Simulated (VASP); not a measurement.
A run of VASP 6.6.1 is set up as follows.

The input INCAR:

```
PREC     = Accurate       # precision mode
ENCUT    = 520            # plane-wave cutoff, eV
EDIFF    = 1E-7           # SCF threshold, eV
ISMEAR   = 0              # smearing method
SIGMA    = 0.05           # smearing width, eV
LREAL    = F              # projectors in reciprocal space
LASPH    = T              # aspherical terms in the spheres
NELM     = 80             # most SCF steps
ALGO     = Normal         # electronic algorithm
ISIF     = 2              # what is computed and relaxed
LWAVE    = F              # write WAVECAR
LCHARG   = T              # write CHGCAR
GGA      = PE             # functional
LELF     = T              # ELF
LVHAR    = T            
NBANDS   = 15             # bands
```

The input KPOINTS:

```
Automatic mesh
0
Gamma
  14 14 14
```

File POSCAR:

```
NiO
1.0
    1.4705186667      0.8490043481      2.4013337135
   -1.4705186667      0.8490043481      2.4013337135
    0.0000000000     -1.6980086962      2.4013337135
Ni O
1 1
Direct
    1.0000000000      0.0000000000      0.0000000000
    0.5000000000      0.5000000000      0.5000000000
```

Potentials or basis: VASP PAW PBE potentials, release 64 (Ni, O).

Command:

```sh
$ cat potpaw_PBE.64/Ni/POTCAR potpaw_PBE.64/O/POTCAR > POTCAR
$ mpirun -np 1 vasp_std > vasp.out
```

Q: Estimate the band gap on the k mesh.

A: Zero (band 8 reaches 9.36 eV, above the bottom of band 9 at 6.49 eV).

Q: What does it give for the pressure?

A: 0.1 GPa.

Caveat: the run has no spin polarisation; semilocal functionals often make such compounds metallic where correlation or magnetic order opens a gap, which also shifts bond lengths. With open d or f shells a metallic result of PBE can be an artefact of self-interaction; +U or a hybrid may open a gap.

The PBE single point behind this (2 atoms in its input) took 26 s of wall time on one MPI rank of AMD EPYC 7R43 (Zen 3). The host was shared with other jobs.
